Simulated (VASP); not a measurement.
Write the native input for VASP 6.6.1 that does the following.

```
Task                   : single point
Functional             : r2SCAN
Potentials or basis    : VASP PAW PBE potentials, release 64 (Al)
Cutoff                 : 520 eV
k mesh                 : 15 × 16 × 15
Occupations            : fermi-dirac, width 0.05 eV
Spin                   : no spin polarisation
Dipole correction      : no
Further INCAR settings : ALGO = Normal; EDIFF = 1e-06; NBANDS = 8
```

The system is Al.

```
Al
1.0
    -0.02046    1.97065    2.04383
     2.00266    0.00997    2.01341
     2.05929    1.99687   -0.04667
Al
1
Direct
  0.00000 0.00000 0.00000
```

One way to write it, as run:

POSCAR

```
Al
1.0
   -0.0204552100      1.9706540500      2.0438328400
    2.0026569100      0.0099662700      2.0134113600
    2.0592944800      1.9968701300     -0.0466712900
Al
1
Direct
    0.0000000000      0.0000000000      0.0000000000
```

INCAR.step1

```
SYSTEM = Al
PREC = Accurate
ENCUT = 520
ISMEAR = -1
SIGMA = 0.05
LREAL = .FALSE.
LASPH = .TRUE.
NELM = 100
NBANDS = 8
GGA = PE
ALGO = Normal
EDIFF = 1E-4
LWAVE = .TRUE.
LCHARG = .FALSE.
```

INCAR.step2

```
SYSTEM = Al
PREC = Accurate
ENCUT = 520
EDIFF = 1E-6
ISMEAR = -1
SIGMA = 0.05
LREAL = .FALSE.
LASPH = .TRUE.
NELM = 100
ALGO = Normal
ISIF = 2
LWAVE = .FALSE.
LCHARG = .TRUE.
METAGGA = R2SCAN
LMIXTAU = .TRUE.
LELF = .TRUE.
LVHAR = .TRUE.
NBANDS = 8
ISTART = 1
```

KPOINTS

```
Automatic mesh
0
G
  15 16 15
  0 0 0
```

Potentials or basis: VASP PAW PBE potentials, release 64 (Al).

Command:

```console
$ cat potpaw_PBE.64/Al/POTCAR > POTCAR
$ cp INCAR.step1 INCAR
$ mpirun -np 1 vasp_std > vasp.out
$ cp INCAR.step2 INCAR
$ mpirun -np 1 vasp_std > vasp.out
```

It gave:

```json
{
 "Pressure": "-3.4 GPa",
 "Band gap on the k mesh": "zero (an odd number of electrons rules out a gap without spin polarisation)"
}
```

Caveat: the cell stands under tension; the PAW data sets were made with another functional, which shifts forces and pressure a little.

Wall time 6 min on 1 thread of Intel(R) Xeon(R) Platinum 8488C (Sapphire Rapids), with other jobs on the host, peak memory 0.31 GiB.
